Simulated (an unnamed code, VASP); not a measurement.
**Two plane-wave programs on WSe2**

```
CELL_PARAMETERS angstrom
3.16170 0.00000 0.00000
-1.58085 2.73811 0.00000
0.00000 0.00000 6.88900
ATOMIC_POSITIONS crystal
W 0.00000 0.00000 0.00000
Se 0.33333 0.66667 0.24797
Se 0.33333 0.66667 0.75203
```

Change from the starting cell: hydrostatic strain -4.1%.

Alike in both runs: task single point; functional HSE06; k mesh 6 × 6 × 4; no spin polarisation.

|  | VASP | unnamed code |
| --- | --- | --- |
| version | VASP 6.6.1 | unnamed code |
| potentials or method | VASP PAW PBE potentials, release 64 (W_sv, Se) | plane waves, PAW |
| plane-wave cutoff (eV) | 520 | 420 |
| occupations | gaussian, width 0.01 eV | fixed |
| valence electrons in the cell | 26 | 46 |

The unnamed code gave:

```
gap on the k mesh at the Fermi level (eV)                     : 1.55
pressure (GPa)                                                : 8.3
traceless stress, the component that is largest in VASP (GPa) : -4.85
rms of the force components (eV/Å)                            : 0.124
```

Q: Estimate VASP's values.

A: gap on the k mesh at the Fermi level (eV): 1.55; pressure (GPa): 8.1; traceless stress, the component that is largest in VASP (GPa): -4.92; rms of the force components (eV/Å): 0.137.

Atom by atom the forces differ by 0.013 eV/Å (rms over components). VASP's potentials hold 26 valence electrons a cell and the unnamed code's 46, so a difference there can come from the potentials and not from the codes. The unnamed code's warnings: stress exchange threshold loose, stress scf threshold loose.

Spin-orbit coupling is off throughout.

How long it took:

- unnamed code: 72 s of wall time on 4 threads of an Intel Xeon Platinum 8259CL (Skylake/Cascade Lake), started by `dft run input.yaml --threads 4 --pin off --max-ram 5529MiB --backend cpu --events-out ev --progress --plain --runs-dir out`.

Each run was timed once on a shared host, so it is rough. A run may also have computed things that aren't shown. The unnamed code was a development build.
